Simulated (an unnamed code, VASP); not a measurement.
## One calculation of GaC18, two programs

```
C Ga
1.0
     7.39800    0.00000    0.00000
    -3.69900    6.40686    0.00000
     0.00000    0.00000   12.00000
C Ga
18 1
Cartesian
  -0.0015 -0.0007 0.9661
  1.2314 0.7111 0.9661
  -1.2345 2.1263 0.9669
  0.0060 2.8425 0.9673
  -2.4750 4.2749 0.9669
  -1.2345 4.9910 0.9672
  2.4645 0.0059 0.9679
  3.6975 0.7111 0.9661
  1.2372 2.1316 0.9679
  2.4645 2.8468 0.9661
  0.0059 4.2748 0.9675
  1.2372 4.9857 0.9680
  4.9304 -0.0007 0.9661
  6.1635 0.7045 0.9677
  3.6917 2.1315 0.9676
  4.9230 2.8424 0.9667
  2.4645 4.2704 0.9661
  3.6917 4.9857 0.9677
  -1.2394 3.5563 3.0840
```

Alike in both runs: functional PBEsol; k mesh 2 × 2 × 1; occupations gaussian, width 0.05 eV; collinear spin.

The unnamed code relaxed the structure, and its values are those at the end. VASP's run is a single point on that final structure, the one shown.

|  | VASP | unnamed code |
| --- | --- | --- |
| version | VASP 6.6.1 | unnamed code |
| potentials or method | VASP PAW PBE potentials, release 64 (C, Ga_d) | scalar-relativistic, plane waves, PAW |
| plane-wave cutoff (eV) | 520 | 420 |
| valence electrons in the cell | 85 | 85 |

|  | VASP | unnamed code | unnamed code less VASP |
| --- | --- | --- | --- |
| rms of the force components (eV/Å) | 0.005 | 0.001 | -0.0038 |
| net moment per atom (μB) | 0.00 | 0.00 | 0.000 |

VASP's potentials were made for PBE, not for PBEsol. With one functional, cell and mesh, what is left measures potentials, basis and numerics. The unnamed code's warnings: filled band counts differ across k points, seeded moment not kept.

The k mesh is coarse, so the values compare programs but aren't converged.

Time and hardware:

- unnamed code: 54 s of wall time on 2 threads of an Arm Neoverse V2, started by `dft run input.yaml --threads 2 --pin off --max-ram 5120MiB --backend cpu --events-out ev --progress --plain --runs-dir out`.

Each time is that of a single run on a shared host, so it is rough. The unnamed code's time covers its whole relaxation, of 7 steps. The unnamed code was a development build.
